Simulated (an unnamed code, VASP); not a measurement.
## Two plane-wave programs on Cu

```
Cu
1.0
     4.29188    2.47792    1.12287
    -4.29188    2.47792    1.12287
     0.00000   -4.95584    1.12287
Cu
6
Direct
  0.58450 0.35100 0.24650
  0.24650 0.58450 0.35100
  0.35100 0.24650 0.58450
  0.41550 0.64900 0.75350
  0.75350 0.41550 0.64900
  0.64900 0.75350 0.41550
```

Alike in both runs: task relaxation of cell and atoms; functional PBE; k mesh 6 × 6 × 6; occupations gaussian, width 0.1 eV; no spin polarisation.

|  | VASP | unnamed code |
| --- | --- | --- |
| version | VASP 6.6.1 | unnamed code |
| potentials or method | VASP PAW PBE potentials, release 64 (Cu) | scalar-relativistic, plane waves, PAW |
| plane-wave cutoff (eV) | 590 | 420 |
| valence electrons in the cell | 66 | 114 |

```csv
,VASP,unnamed code,unnamed code less VASP
"gap on the k mesh at the Fermi level, each at its own relaxed structure (eV)",none,none,-
relaxed volume (Å³/atom),13.09,12.45,-0.638
relaxed length of the cell vector where the two differ most in proportion (Å),6.028,4.730,-1.2982
```

A gap of «none» marks a metal or a gap that the smearing closes. One of these differences is far larger than is usual between the two programs; its cause wasn't traced. VASP's potentials hold 66 valence electrons a cell and the unnamed code's 114, so a difference there can come from the potentials and not from the codes.
